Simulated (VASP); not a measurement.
Wanted: the native input for a VASP 6.6.1 run.

```yaml
Task: single point
Functional: PBE
Potentials_or_basis: VASP PAW PBE potentials, release 64 (Al, In_d, Sb)
Cutoff: 520 eV
k_mesh: 12 × 12 × 4
Occupations: gaussian, width 0.02 eV
Spin: no spin polarisation
Dipole_correction: no
Further_INCAR_settings: ALGO = Normal; EDIFF = 1e-06; NBANDS = 26
```

The structure of Al2InSb3 lies in POSCAR:

```
Al2InSb3
1.0
    4.6395605712      0.0000000000      0.0000000000
   -2.3197802856      4.0179773170      0.0000000000
    0.0000000000      0.0000000000     11.3773092202
Al In Sb
2 1 3
Direct
    0.3333333333      0.6666666667      0.4118117277
    0.6666666667      0.3333333333      0.0888062210
    0.0000000000      0.0000000000      0.7502828827
    0.0000000000      0.0000000000      0.0107284608
    0.3333333333      0.6666666667      0.6549785205
    0.6666666667      0.3333333333      0.3333921874
```

These files were run (other wordings do the same):

INCAR

```
PREC = Accurate
ENCUT = 520
EDIFF = 1E-6
ISMEAR = 0
SIGMA = 0.02
LREAL = F
LASPH = T
NELM = 100
ALGO = Normal
ISIF = 2
LWAVE = F
LCHARG = F
GGA = PE
NBANDS = 26
```

KPOINTS

```
regular mesh
0
Gamma
  12 12 4
```

Potentials or basis: VASP PAW PBE potentials, release 64 (Al, In_d, Sb).

Command:

```console
$ cat potpaw_PBE.64/Al/POTCAR potpaw_PBE.64/In_d/POTCAR potpaw_PBE.64/Sb/POTCAR > POTCAR
$ mpirun -np 1 vasp_std > vasp.out
```

Results of the run:

```json
{"Pressure": "-3.3 GPa", "Largest force": "0.012 eV/Å", "Band gap on the k mesh": "zero (filled and empty bands touch)"}
```

Caveat: the cell stands under tension; semilocal functionals underestimate gaps, and a narrow one can read as zero; spin-orbit coupling is left out, which moves the levels of the heavy elements.

It took 3.5 min on 1 thread of AMD EPYC 9R45 96-Core Processor (Zen 5), on a shared host, peak memory 0.55 GiB.
